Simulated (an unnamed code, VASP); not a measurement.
Al3GaN4: VASP beside the unnamed code

```
Al Ga N
1.0
    -5.03808    0.00000   -0.00006
     0.00000   -3.12495    0.00000
    -0.00659    0.00000   11.57079
Al Ga N
6 2 8
Cartesian
  -2.5234 -1.5625 9.0264
  -2.5201 -1.5625 3.6160
  -5.0358 -1.5625 1.8178
  -5.0391 -1.5625 7.2282
  -5.0391 -3.1249 9.9158
  -5.0358 -3.1249 4.5054
  -2.5221 -3.1249 0.9052
  -2.5254 -3.1249 6.3155
  -4.4809 -3.1249 0.9057
  -4.4842 -3.1249 6.3161
  -4.4255 -1.5625 9.0257
  -4.4222 -1.5625 3.6153
  -1.8883 -1.5625 1.8491
  -1.8916 -1.5625 7.2595
  -1.9033 -3.1249 9.8846
  -1.9000 -3.1249 4.4742
```

Alike in both runs: task single point; functional r2SCAN; k mesh 5 × 7 × 2; occupations gaussian, width 0.05 eV; no spin polarisation.

|  | VASP | unnamed code |
| --- | --- | --- |
| version | VASP 6.6.1 | unnamed code |
| potentials or method | VASP PAW PBE potentials, release 64 (Al, Ga_d, N) | scalar-relativistic, plane waves, PAW |
| plane-wave cutoff (eV) | 520 | 500 |
| valence electrons in the cell | 84 | 84 |

The unnamed code gave:

- gap on the k mesh at the Fermi level (eV): 3.04
- least direct gap on the mesh (eV): 3.05
- pressure (GPa): -4.8
- traceless stress, the component that is largest in VASP (GPa): -5.63
- rms of the force components (eV/Å): 0.463

Q: What did VASP give for the same quantities?

A: gap on the k mesh at the Fermi level (eV): 3.05; least direct gap on the mesh (eV): 3.06; pressure (GPa): -4.8; traceless stress, the component that is largest in VASP (GPa): -5.76; rms of the force components (eV/Å): 0.460.

VASP's potentials were made for PBE, not for r2SCAN. Atom by atom the forces differ by 0.030 eV/Å (rms over components).

How long it took:

|  | VASP | unnamed code |
| --- | --- | --- |
| wall time | not given | 28 s |
| run on | 1 core | 2 threads |
| processor | virtual AMD Turin | Arm Neoverse V1 |
| launch command | `mpirun -np 1 vasp_std > vasp.out` | `dft run input.yaml --threads 2 --pin off --max-ram 5120MiB --backend cpu --events-out ev --progress --plain --runs-dir out` |

Each run was timed once on a host shared with other jobs, which can slow it. A time includes anything else that the run computed. The unnamed code was a development build.
